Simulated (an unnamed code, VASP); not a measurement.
One calculation of Be3CdS2, two programs

File INCAR:

```
SYSTEM = Be3CdS2
PREC = Accurate
ENCUT = 600
EDIFF = 1E-7
ISMEAR = 0
SIGMA = 0.1
LREAL = .FALSE.
LASPH = .TRUE.
NELM = 120
ALGO = Normal
ISIF = 3
LWAVE = .FALSE.
LCHARG = .FALSE.
GGA = PE
IBRION = 2
NSW = 100
EDIFFG = -0.01
GGA_COMPAT = .FALSE.
NELMIN = 4
```

File KPOINTS:

```
Automatic mesh
0
G
  12 12 12
  0 0 0
```

File POSCAR:

```
Be3CdS2
1.0
    5.5916317079      0.0000000000      0.0000000000
   -2.7958158539      4.8424951076      0.0000000000
    0.0000000000      0.0000000000      3.1495779552
Be Cd S
3 1 2
Direct
    0.5000000000      0.5000000000      0.5000000000
    0.5000000000      0.0000000000      0.5000000000
    0.0000000000      0.5000000000      0.5000000000
    0.0000000000      0.0000000000      0.5000000000
    0.6666666667      0.3333333333      0.0000000000
    0.3333333333      0.6666666667      0.0000000000
```

Input for the unnamed code:

```yaml
crystal:
  lattice:
    - [5.5916317079, 0.0, 0.0]
    - [-2.7958158539, 4.8424951076, 0.0]
    - [0.0, 0.0, 3.1495779552]
  atoms:
    - { symbol: Be, position: [0.5, 0.5, 0.5] }
    - { symbol: Be, position: [0.5, 0.0, 0.5] }
    - { symbol: Be, position: [0.0, 0.5, 0.5] }
    - { symbol: Cd, position: [0.0, 0.0, 0.5] }
    - { symbol: S, position: [0.6666666667, 0.3333333333, 0.0] }
    - { symbol: S, position: [0.3333333333, 0.6666666667, 0.0] }
basis:
  ecutwfc: 420
kpoints:
  mp_grid: { grid: [12, 12, 12] }
hamiltonian:
  xc: pbe
scf:
  occupations: { method: gaussian, width: 0.1 }
output:
  forces: true
  stress: true
  eigenvalues: true
  write_density: true
  write_potential: true
  elf: true
  volumetric_format: npy
relax:
  adjacent_minimum: "off"
  f_tol: 0.01
  max_steps: 80
  cell: { stress_tol: 0.05 }
```

Change from the starting cell: species swapped into the ErCo3Ge2 type (P6mm, No. 183).

Alike in both runs: task relaxation of cell and atoms; functional PBE; k mesh 12 × 12 × 12; occupations gaussian, width 0.1 eV; no spin polarisation.

```csv
,VASP,unnamed code
version,VASP 6.6.1,unnamed code
potentials or method,"VASP PAW PBE potentials, release 64 (Be, Cd, S)","scalar-relativistic, plane waves, PAW"
plane-wave cutoff (eV),600,420
valence electrons in the cell,30,38
```

```tsv
	VASP	unnamed code	unnamed code less VASP
gap on the k mesh at the Fermi level, each at its own relaxed structure (eV)	none	none	-
relaxed volume (Å³/atom)	14.21	14.21	+0.002
relaxed length of the cell vector where the two differ most in proportion (Å)	3.145	3.142	-0.0027
```

A gap of «none» marks a metal or a gap that the smearing closes. VASP's potentials hold 30 valence electrons a cell and the unnamed code's 38, so a difference there can come from the potentials and not from the codes.

Wall times: PBE cell relaxation in the unnamed code, 51 s on one thread of Intel Xeon at 2.7 GHz. Each time covers all that its run computed. The hosts were shared, so the times are rough. The unnamed code was a development build.
